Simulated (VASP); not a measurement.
# Cr (P6/mmm) in VASP: further runs

Cr is run at these levels: r2SCAN; tasks: single point.

Everything below comes from runs of VASP 6.6.1. Logs are shortened: lines on timing, memory, paths and dates and some standing lists are left out, and cuts for length are marked.

### Step 1. The cell of the first run

It takes space group P6/mmm (No. 191, hexagonal). The conventional cell has a = 4.030 Å, b = 4.030 Å, c = 2.175 Å, α = 90.00°, β = 90.00°, γ = 120.00°. Within 2.9 Å of Cr (site symmetry 6/mmm) lie 14 Cr at 2.17 to 2.57 Å. Cr (site symmetry -6m2) has 11 Cr at 2.17 to 2.57 Å within 2.9 Å.

This isn't the form of Cr at room conditions, which is bcc.

### Step 2. Single point, r2SCAN (10.20 Å³/atom)

The input, POSCAR:

```
Cr
1.0
    4.0301982455      0.0000000000      0.0000000000
   -2.0150991227      3.4902540629      0.0000000000
    0.0000000000      0.0000000000      2.1745769650
Cr
3
Direct
    0.0000000000      1.0000000000      0.0000000000
    0.3333333333      0.6666666667      0.5000000000
    0.6666666667      0.3333333333      0.5000000000
```

The input, INCAR.step1:

```
SYSTEM = Cr
PREC = Accurate ; ENCUT = 520
ISMEAR = -1 ; SIGMA = 0.1
LREAL = .FALSE. ; LASPH = .TRUE.
NELM = 60 ; NBANDS = 25
GGA = PE ; ALGO = Normal
EDIFF = 1E-4 ; LWAVE = .TRUE.
LCHARG = .FALSE.
```

The input, INCAR.step2:

```
SYSTEM = Cr
PREC = Accurate ; ENCUT = 520
EDIFF = 1E-6 ; ISMEAR = -1
SIGMA = 0.1 ; LREAL = .FALSE.
LASPH = .TRUE. ; NELM = 60
ALGO = Normal ; ISIF = 2
LWAVE = .FALSE. ; LCHARG = .FALSE.
METAGGA = R2SCAN ; LMIXTAU = .TRUE.
NBANDS = 25 ; ISTART = 1
```

The input, KPOINTS:

```
Automatic mesh
0
G
  10 10 15
  0 0 0
```

Potentials or basis: VASP PAW PBE potentials, release 64 (Cr_pv).

Started as:

```
> cat potpaw_PBE.64/Cr_pv/POTCAR > POTCAR
> cp INCAR.step1 INCAR
> mpirun -np 1 vasp_std > vasp.out
> cp INCAR.step2 INCAR
> mpirun -np 1 vasp_std > vasp.out
```

OUTCAR:

```text
SYSTEM = Cr
   PREC = Accurate
   ENCUT = 520
   EDIFF = 1E-6
   ISMEAR = -1
   LREAL = .FALSE.
   LASPH = .TRUE.
   NELM = 60
   ISIF = 2
   METAGGA = R2SCAN
   ISTART = 1

 ion  position               nearest neighbor table
   1  0.000  0.000  0.000-   2 2.57   3 2.57   2 2.57   3 2.57   2 2.57   2 2.57   3 2.57   3 2.57
                             3 2.57   3 2.57   2 2.57   2 2.57
   2  0.333  0.667  0.500-   3 2.33   3 2.33   3 2.33   1 2.57   1 2.57   1 2.57   1 2.57   1 2.57
                             1 2.57
   3  0.667  0.333  0.500-   2 2.33   2 2.33   2 2.33   1 2.57   1 2.57   1 2.57   1 2.57   1 2.57
                             1 2.57

  LATTYP: Found a hexagonal cell.
 ALAT       =     4.0301982455
 C/A-ratio  =     0.5395707190

  Lattice vectors:

 A1 = (   4.0301982455,   0.0000000000,   0.0000000000)
 A2 = (  -2.0150991227,   3.4902540629,   0.0000000000)
 A3 = (   0.0000000000,   0.0000000000,   2.1745769650)

Analysis of symmetry for initial positions (statically):
=====================================================================
 Subroutine PRICEL returns:
 Original cell was already a primitive cell.

 Routine SETGRP: Setting up the symmetry group for a
 hexagonal supercell.

 Subroutine GETGRP returns: Found 24 space group operations
 (whereof 24 operations were pure point group operations)
 out of a pool of 24 trial point group operations.

The static configuration has the point symmetry D_6h.

Analysis of symmetry for dynamics (positions and initial velocities):
=====================================================================
 Subroutine PRICEL returns:
 Original cell was already a primitive cell.

 Routine SETGRP: Setting up the symmetry group for a
 hexagonal supercell.

 Subroutine GETGRP returns: Found 24 space group operations
 (whereof 24 operations were pure point group operations)
 out of a pool of 24 trial point group operations.

The dynamic configuration has the point symmetry D_6h.

 Subroutine INISYM returns: Found 24 space group operations
 (whereof 24 operations are pure point group operations),
 and found     1 'primitive' translations

----------------------------------------------------------------------------------------

                                     Primitive cell

  volume of cell :      30.5885

  direct lattice vectors                    reciprocal lattice vectors
     4.030198246  0.000000000  0.000000000     0.248126752  0.143256047  0.000000000
    -2.015099123  3.490254063  0.000000000     0.000000000  0.286512094  0.000000000
     0.000000000  0.000000000  2.174576965     0.000000000  0.000000000  0.459859557

  length of vectors
     4.030198246  4.030198245  2.174576965     0.286512094  0.286512094  0.459859557

  position of ions in fractional coordinates (direct lattice)
     0.000000000  0.000000000  0.000000000
     0.333333333  0.666666667  0.500000000
     0.666666667  0.333333333  0.500000000

  ion indices of the primitive-cell ions
   primitive index   ion index
                 1           1
                 2           2
                 3           3

----------------------------------------------------------------------------------------

 KPOINTS: Automatic mesh

Automatic generation of k-mesh.
 Grid dimensions read from file:
 generate k-points for:   10   10   15

 Generating k-lattice:

  Cartesian coordinates                     Fractional coordinates (reciprocal lattice)
     0.024812675  0.014325605  0.000000000     0.100000000  0.000000000  0.000000000
     0.000000000  0.028651209  0.000000000     0.000000000  0.100000000  0.000000000
     0.000000000  0.000000000  0.030657304     0.000000000  0.000000000  0.066666667

  Length of vectors
     0.028651209  0.028651209  0.030657304

  Shift w.r.t. Gamma in fractional coordinates (k-lattice)
     0.000000000  0.000000000  0.000000000

 Subroutine IBZKPT returns following result:
 ===========================================

 Found    112 irreducible k-points:

 Following reciprocal coordinates:
            Coordinates               Weight
  0.000000  0.000000  0.000000      1.000000
  0.100000  0.000000  0.000000      6.000000
  0.200000  0.000000  0.000000      6.000000
  0.300000 -0.000000  0.000000      6.000000
  0.400000 -0.000000  0.000000      6.000000
  0.500000 -0.000000  0.000000      3.000000
[... 16 lines left out ...]
  0.300000  0.100000  0.066667     24.000000
  0.400000  0.100000  0.066667     24.000000
 [... further k-points ...]
   k-points           NKPTS =    112   k-points in BZ     NKDIM =    112   number of bands    NBANDS=     25
   number of dos      NEDOS =    301   number of ions     NIONS =      3
   total plane-waves  NPLWV =  14400
   dimension x,y,z NGX =    30 NGY =   30 NGZ =   16
   dimension x,y,z NGXF=    60 NGYF=   60 NGZF=   32
   ions per type =               3
   NGX,Y,Z   is equivalent  to a cutoff of  12.38, 12.38, 12.23 a.u.
   NGXF,Y,Z  is equivalent  to a cutoff of  24.75, 24.75, 24.46 a.u.
 SYSTEM =  Cr
   PREC   = accura    normal or accurate (medium, high low for compatibility)
   ISTART =      1    job   : 0-new  1-cont  2-samecut
   ICHARG =      0    charge: 1-file 2-atom 10-const
   ISPIN  =      1    spin polarized calculation?
   LNONCOLLINEAR =      F non collinear calculations
   LSORBIT =      F    spin-orbit coupling
   LASPH  =      T    aspherical Exc in radial PAW
   ENCUT  =  520.0 eV  38.22 Ry    6.18 a.u.   7.49  7.49  4.04*2*pi/ulx,y,z
   NELM   =     60;   NELMIN=  2; NELMDL=  0     # of ELM steps
   EDIFF  = 0.1E-05   stopping-criterion for ELM
   LREAL  =      F    real-space projection
   EDIFFG = 0.1E-04   stopping-criterion for IOM
   NSW    =      0    number of steps for IOM
   IBRION =     -1    ionic relax: 0-MD 1-quasi-New 2-CG
   NFREE  =      0    steps in history (QN), initial steepest desc. (CG)
   ISIF   =      2    stress and relaxation
   ISYM   =      2    0-nonsym 1-usesym 2-fastsym
   POTIM  = 0.5000    time-step for ionic-motion
   TEBEG  =    0.0;   TEEND  =   0.0 temperature during run
   PSTRESS=    0.0 pullay stress
   NELECT =      36.0000    total number of electrons
   NUPDOWN=      -1.0000    fix difference up-down
   EMIN   =  10.00;   EMAX   =-10.00  energy-range for DOS
   EFERMI =   0.00;   METHOD = LEGACY
   ISMEAR =    -1;   SIGMA  =   0.10  broadening in eV -4-tet -1-fermi 0-gaus
   EFERMI_NEDOS =   21; number of points for ismear=-14 and -15
   IALGO  =     38    algorithm
   IMIX   =      4    mixing-type and parameters
     AMIX     =   0.40;   BMIX     =  1.00
     AMIX_MAG =   1.60;   BMIX_MAG =  1.00
  volume/ion in A,a.u.               =      10.20        68.81
  Fermi-wavevector in a.u.,A,eV,Ry     =   1.728448  3.266293 40.647835  2.987532
  Thomas-Fermi vector in A             =   2.803380
   LORBIT       =      0    0 simple, 1 ext, 2 COOP (PROOUT), +10 PAW based schemes
   METAGGA = R2SCAN    functional components
   LHFCALC =     F    Hartree Fock is set to
   AEXX    =    0.0000 exact exchange contribution
   IVDW    =     0    specifies the selected vdW correction
   LEPSILON=     F    determine dielectric tensor
   LRPA    =     F    only Hartree local field effects (RPA)
 non-spin polarized calculation
  energy-cutoff  :      520.00
  volume of cell :       30.59
 maximum number of plane-waves:       842
 NGX is ok and might be reduce to    30
   NGX = 15   NGY = 15   NGZ =  9

 number of electron      35.9999996 magnetization

 Free energy of the ion-electron system (eV)
  ---------------------------------------------------
  ext. energy  EPLUGINS =         0.00000000
  ---------------------------------------------------
  free energy    TOTEN  =       -42.78577666 eV

  energy without entropy =      -42.65375817  energy(sigma->0) =      -42.71976742

 E-fermi :  12.7724     XC(G=0): -15.7717

 val. band max:       12.7639955226   @ k =   0.1000   0.1000   0.4000
 cond. band min:      12.7725442850   @ k =   0.1000   0.0000   0.2667
 fundamental gap:      0.0085487624
 Fermi energy:        12.7723843901

 k-point     1 :       0.0000    0.0000    0.0000
  band No.  band energies     occupation
      1     -32.1864      2.00000
      2     -32.1864      2.00000
      3     -32.0875      2.00000
      4     -32.0875      2.00000
      5     -31.2509      2.00000
      6     -31.2509      2.00000
[... 17 lines left out ...]
     24      16.2254      0.00000
     25      16.2255      0.00000

 k-point     2 :       0.1000    0.0000    0.0000
  band No.  band energies     occupation
      1     -32.2701      2.00000
      2     -32.2502      2.00000
      3     -31.9959      2.00000
      4     -31.9842      2.00000
      5     -31.2920      2.00000
      6     -31.2579      2.00000
[... 17 lines left out ...]
     24      16.1317      0.00000
     25      16.2093      0.00000

 k-point     3 :       0.2000    0.0000    0.0000
  band No.  band energies     occupation
      1     -32.3731      2.00000
      2     -32.2894      2.00000
      3     -31.8701      2.00000
      4     -31.8359      2.00000
      5     -31.4053      2.00000
      6     -31.2786      2.00000
[... 17 lines left out ...]
     24      15.8739      0.00000
     25      16.1601      0.00000

 k-point     4 :       0.3000   -0.0000    0.0000
  band No.  band energies     occupation
      1     -32.4546      2.00000
      2     -32.2608      2.00000
      3     -31.7533      2.00000
      4     -31.7313      2.00000
      5     -31.5434      2.00000
      6     -31.3113      2.00000
[... 17 lines left out ...]
     24      15.5349      0.00000
     25      16.0761      0.00000
[... 477 lines left out ...]
 k-point    22 :       0.2000    0.1000    0.0667
  band No.  band energies     occupation
      1     -32.3833      2.00000
      2     -32.2972      2.00000
      3     -31.7797      2.00000
      4     -31.7482      2.00000
      5     -31.5001      2.00000
      6     -31.2897      2.00000
[... 17 lines left out ...]
     24      15.4533      0.00000
     25      15.9496      0.00000

 k-point    23 :       0.3000    0.1000    0.0667
  band No.  band energies     occupation
      1     -32.4418      2.00000
      2     -32.2341      2.00000
      3     -31.7763      2.00000
      4     -31.6636      2.00000
      5     -31.5653      2.00000
      6     -31.3199      2.00000
[... 17 lines left out ...]
     24      15.5192      0.00000
     25      15.8246      0.00000

 k-point    24 :       0.4000    0.1000    0.0667
  band No.  band energies     occupation
      1     -32.4733      2.00000
      2     -32.1099      2.00000
      3     -31.9394      2.00000
      4     -31.6078      2.00000
      5     -31.5260      2.00000
      6     -31.3458      2.00000
[... 17 lines left out ...]
     24      15.6660      0.00000
     25      15.7525      0.00000

 [... further k-points ...]
[... 5 lines left out ...]
  --------------------------------------------------------------------------------------
  -------------------------------------------------------------------------------------
  Total        8.1399006      8.1399006      8.9691417      0.0000000      0.0000000      0.0000000
  in kB      426.3550852    426.3550852    469.7894194      0.0000000      0.0000000      0.0000000
  external PRESSURE =     440.8331966 kB  Pullay stress =       0.0000000 kB

 VOLUME and BASIS-vectors are now :
 -----------------------------------------------------------------------------
  energy-cutoff  :      520.00
  volume of cell :       30.59
      direct lattice vectors                 reciprocal lattice vectors
     4.030198246  0.000000000  0.000000000     0.248126752  0.143256047  0.000000000
    -2.015099123  3.490254063  0.000000000     0.000000000  0.286512094  0.000000000
     0.000000000  0.000000000  2.174576965     0.000000000  0.000000000  0.459859557

 POSITION                                       TOTAL-FORCE (eV/Angst)
 -----------------------------------------------------------------------------------
      0.00000      0.00000      0.00000         0.000000      0.000000      0.000000
     -0.00000      2.32684      1.08729        -0.000000     -0.000000      0.000000
      2.01510      1.16342      1.08729         0.000000      0.000000      0.000000
 -----------------------------------------------------------------------------------
    total drift:                               -0.000000      0.000000      0.000000

  FREE ENERGIE OF THE ION-ELECTRON SYSTEM (eV)
  ---------------------------------------------------
  free  energy   TOTEN  =       -42.7857766619 eV

  energy  without entropy=      -42.6537581691  energy(sigma->0) =      -42.71976742
```

It took 2.4 min on 1 thread of Intel Xeon 6975P-C (Granite Rapids), shared host; peak memory 0.19 GiB.

Results:

```
Free energy            : -42.7858 eV
Pressure               : 44.1 GPa
Band gap on the k mesh : zero (bands 18 and 19 overlap by 1.00 eV)
```

Stress tensor (GPa, compression positive):
```
42.64  0.00  0.00
 0.00 42.64  0.00
 0.00  0.00 46.98
```

Caveat: the cell stands under pressure; the PAW data sets were made with another functional, which shifts forces and pressure a little; the run has no spin polarisation. Spin polarisation is off, so any magnetic state and its effect on volume and gap are missing.

### Step 3. Single point, r2SCAN (10.66 Å³/atom)

This run uses another cell than the first one, of 10.66 Å³/atom.

The input, POSCAR:

```
Cr
1.0
    4.0903593276      0.0000000000      0.0000000000
   -2.0451796638      3.5423550883      0.0000000000
    0.0000000000      0.0000000000      2.2070381233
Cr
3
Direct
    0.0000000000      1.0000000000      0.0000000000
    0.3333333333      0.6666666667      0.5000000000
    0.6666666667      0.3333333333      0.5000000000
```

The input, INCAR.step1:

```
SYSTEM = Cr
ALGO = Normal
EDIFF = 1E-4
ENCUT = 520
GGA = PE
ISMEAR = -1
LASPH = .True.
LCHARG = .False.
LREAL = .False.
LWAVE = .True.
NBANDS = 25
NELM = 80
PREC = Accurate
SIGMA = 0.1
```

The input, INCAR.step2:

```
SYSTEM = Cr
ALGO = Normal
EDIFF = 1E-6
ENCUT = 520
ISIF = 2
ISMEAR = -1
ISTART = 1
LASPH = .True.
LCHARG = .False.
LMIXTAU = .True.
LREAL = .False.
LWAVE = .False.
METAGGA = R2SCAN
NBANDS = 25
NELM = 80
PREC = Accurate
SIGMA = 0.1
```

The input, KPOINTS:

```
k-points
0
Gamma
  10 10 15
  0 0 0
```

Potentials or basis: VASP PAW PBE potentials, release 64 (Cr_pv).

Started as:

```
> cat potpaw_PBE.64/Cr_pv/POTCAR > POTCAR
> cp INCAR.step1 INCAR
> mpirun -np 1 vasp_std > vasp.out
> cp INCAR.step2 INCAR
> mpirun -np 1 vasp_std > vasp.out
```

Run time: 2.5 min. Hardware: 1 thread of Intel Xeon 6975P-C (Granite Rapids), shared host; peak memory 0.19 GiB.

The run converged. Its results:

| Quantity | Value |
| --- | --- |
| Free energy | -43.0907 eV |
| Pressure | 26.7 GPa |
| Band gap on the k mesh | zero (bands 18 and 19 overlap by 0.82 eV) |

Stress tensor (GPa, compression positive):
```
25.63  0.00  0.00
 0.00 25.63  0.00
 0.00  0.00 28.83
```

Levels at points of the mesh, in eV from the Fermi level:
```csv
k point,band 14,band 15,band 16,band 17,band 18,band 19,band 20,band 21,band 22,band 23
"(0.00, 0.00, 0.00)",-2.57,-2.53,-2.53,-2.28,-0.41,-0.41,1.67,1.67,1.74,1.74
"(0.50, 0.00, 0.00)",-3.01,-2.44,-2.25,-2.01,0.41,1.00,1.62,1.83,1.91,2.04
```

Caveat: the cell stands under pressure; the PAW data sets were made with another functional, which shifts forces and pressure a little; the run has no spin polarisation. Spin polarisation is off, so any magnetic state and its effect on volume and gap are missing.

### Step 4. Single point, r2SCAN (11.12 Å³/atom)

This run uses another cell than the first one, of 11.12 Å³/atom.

The input, POSCAR:

```
Cr
1.0
    4.1488009281      0.0000000000      0.0000000000
   -2.0744004640      3.5929669990      0.0000000000
    0.0000000000      0.0000000000      2.2385714997
Cr
3
Direct
    0.0000000000      1.0000000000      0.0000000000
    0.3333333333      0.6666666667      0.5000000000
    0.6666666667      0.3333333333      0.5000000000
```

The input, INCAR.step1:

```
SYSTEM = Cr
ALGO = Normal ; EDIFF = 1E-4
ENCUT = 520 ; GGA = PE
ISMEAR = -1 ; LASPH = .TRUE.
LCHARG = .FALSE. ; LREAL = .FALSE.
LWAVE = .TRUE. ; NBANDS = 25
NELM = 80 ; PREC = Accurate
SIGMA = 0.1
```

The input, INCAR.step2:

```
SYSTEM = Cr
ALGO = Normal ; EDIFF = 1E-6
ENCUT = 520 ; ISIF = 2
ISMEAR = -1 ; ISTART = 1
LASPH = .TRUE. ; LCHARG = .FALSE.
LMIXTAU = .TRUE. ; LREAL = .FALSE.
LWAVE = .FALSE. ; METAGGA = R2SCAN
NBANDS = 25 ; NELM = 80
PREC = Accurate ; SIGMA = 0.1
```

The input, KPOINTS:

```
k-points
0
G
  10 10 15
  0 0 0
```

Started as:

```
> cat potpaw_PBE.64/Cr_pv/POTCAR > POTCAR
> cp INCAR.step1 INCAR
> mpirun -np 1 vasp_std > vasp.out
> cp INCAR.step2 INCAR
> mpirun -np 1 vasp_std > vasp.out
```

Wall time 2 min (1 thread of Intel Xeon 6975P-C (Granite Rapids), shared host); peak memory 0.2 GiB.

It converged, with:

* Free energy: -43.2589 eV
* Pressure: 12.5 GPa
* Band gap on the k mesh: zero (bands 18 and 19 overlap by 0.67 eV)

Stress tensor (GPa, compression positive):
```
11.77  0.00  0.00
 0.00 11.77  0.00
 0.00  0.00 13.98
```

Levels at points of the mesh, in eV from the Fermi level:
```
           k point  band 14  band 15  band 16  band 17  band 18  band 19  band 20  band 21  band 22  band 23
(0.00, 0.00, 0.00)    -2.47    -2.42    -2.42    -2.18    -0.38    -0.38     1.60     1.60     1.67     1.67
(0.50, 0.00, 0.00)    -2.86    -2.29    -2.15    -1.88     0.29     0.98     1.52     1.75     1.83     1.93
```

Caveat: the cell stands under pressure; the PAW data sets were made with another functional, which shifts forces and pressure a little; the run has no spin polarisation. Spin polarisation is off, so any magnetic state and its effect on volume and gap are missing.

### Step 5. Overview

| cell | gap on the mesh (eV) | pressure (GPa) |
| --- | --- | --- |
| a = 4.030, b = 4.030, c = 2.175 Å, angles 90.0, 90.0, 120.0°, 3 atoms | none | 44.1 |
| a = 4.090, b = 4.090, c = 2.207 Å, angles 90.0, 90.0, 120.0°, 3 atoms | none | 26.7 |
| a = 4.149, b = 4.149, c = 2.239 Å, angles 90.0, 90.0, 120.0°, 3 atoms | none | 12.5 |

Alike in all rows: task single point; level r2SCAN; potentials or basis VASP PAW PBE potentials, release 64 (Cr_pv); no spin polarisation; k mesh 10 × 10 × 15; cutoff (eV) 520; smearing fermi-dirac 0.1 eV.

Caveats: the cell stands under pressure; the PAW data sets were made with another functional, which shifts forces and pressure a little; the run has no spin polarisation.

Absolute energies hang on the potentials; compare differences alone.
